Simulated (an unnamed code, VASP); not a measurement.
# AlH7 in VASP and in the unnamed code

INCAR

```
PREC     = Accurate       # precision mode
ENCUT    = 520            # plane-wave cutoff, eV
EDIFF    = 1E-6           # SCF threshold, eV
ISMEAR   = 0              # smearing method
SIGMA    = 0.1            # smearing width, eV
LREAL    = False          # projectors in reciprocal space
LASPH    = True           # aspherical terms in the spheres
NELM     = 100            # most SCF steps
ALGO     = Normal         # electronic algorithm
ISIF     = 2              # what is computed and relaxed
LWAVE    = False          # write WAVECAR
LCHARG   = True           # write CHGCAR
GGA      = PE             # functional
LELF     = True           # ELF
LVHAR    = True         
NBANDS   = 15             # bands
```

Contents of KPOINTS:

```
regular mesh
0
Gamma
  6 2 2
```

Contents of POSCAR:

```
AlH7
1.0
    2.6087933328      0.0000000000      0.0000000000
    0.0000000000      5.7467294663      3.8586334144
    0.0000000000     -5.7467294663      3.8586334144
Al H
1 7
Direct
    0.5000000000      0.4429875130      0.4429875130
    0.6435549670      0.1493440520      0.8504453301
    0.3564450330      0.8504453301      0.1493440520
    0.6435549670      0.8504453301      0.1493440520
    0.3564450330      0.1493440520      0.8504453301
    0.0000000000      0.2868077539      0.4844186266
    0.0000000000      0.4844186266      0.2868077539
    0.5000000000      0.6478562021      0.6478562021
```

Input for the unnamed code:

```yaml
crystal:
  lattice:
    - [2.6087933328, 0.0, 0.0]
    - [0.0, 5.7467294663, 3.8586334144]
    - [0.0, -5.7467294663, 3.8586334144]
  atoms:
    - { symbol: Al, position: [0.5, 0.442987513, 0.442987513] }
    - { symbol: H, position: [0.643554967, 0.149344052, 0.8504453301] }
    - { symbol: H, position: [0.356445033, 0.8504453301, 0.149344052] }
    - { symbol: H, position: [0.643554967, 0.8504453301, 0.149344052] }
    - { symbol: H, position: [0.356445033, 0.149344052, 0.8504453301] }
    - { symbol: H, position: [0.0, 0.2868077539, 0.4844186266] }
    - { symbol: H, position: [0.0, 0.4844186266, 0.2868077539] }
    - { symbol: H, position: [0.5, 0.6478562021, 0.6478562021] }
basis:
  ecutwfc: 420
kpoints:
  mp_grid: { grid: [6, 2, 2] }
hamiltonian:
  xc: pbe
scf:
  occupations: { method: gaussian, width: 0.1 }
  lower_state_search: "off"
output:
  forces: true
  stress: true
  eigenvalues: true
```

Alike in both runs: task single point; functional PBE; k mesh 6 × 2 × 2; occupations gaussian, width 0.1 eV; no spin polarisation.

```csv
,VASP,unnamed code
version,VASP 6.6.1,unnamed code
potentials or method,"VASP PAW PBE potentials, release 64 (Al, H)","scalar-relativistic, plane waves, PAW"
plane-wave cutoff (eV),520,420
valence electrons in the cell,10,10
```

|  | VASP | unnamed code | unnamed code less VASP |
| --- | --- | --- | --- |
| gap on the k mesh at the Fermi level (eV) | 3.13 | 3.14 | +0.011 |
| least direct gap on the mesh (eV) | 3.17 | 3.18 | +0.010 |
| pressure (GPa) | -0.1 | 0.0 | +0.15 |
| traceless stress, the component that is largest in VASP (GPa) | -0.13 | -0.09 | +0.045 |
| rms of the force components (eV/Å) | 0.008 | 0.004 | -0.0042 |

Atom by atom the forces differ by 0.005 eV/Å (rms over components). The functional is the same, so the differences come from potentials, cutoffs and numerics.

The k mesh is coarse, so the values compare programs but aren't converged.

How long it took:

|  | VASP | unnamed code |
| --- | --- | --- |
| wall time | not given | 1.3 s |
| run on | 1 core | 1 thread |
| processor | Intel Xeon 6975P-C (Granite Rapids) | Arm Neoverse V2 |
| launch command | `mpirun -np 1 vasp_std > vasp.out` | `dft run input.yaml --threads 1 --pin off --max-ram 2560MiB --backend cpu --events-out ev --progress --plain --runs-dir out` |

Each run was timed once on a shared host, so it is rough. A time includes anything else that the run computed. The unnamed code was a development build. These times show the scale of the cost.
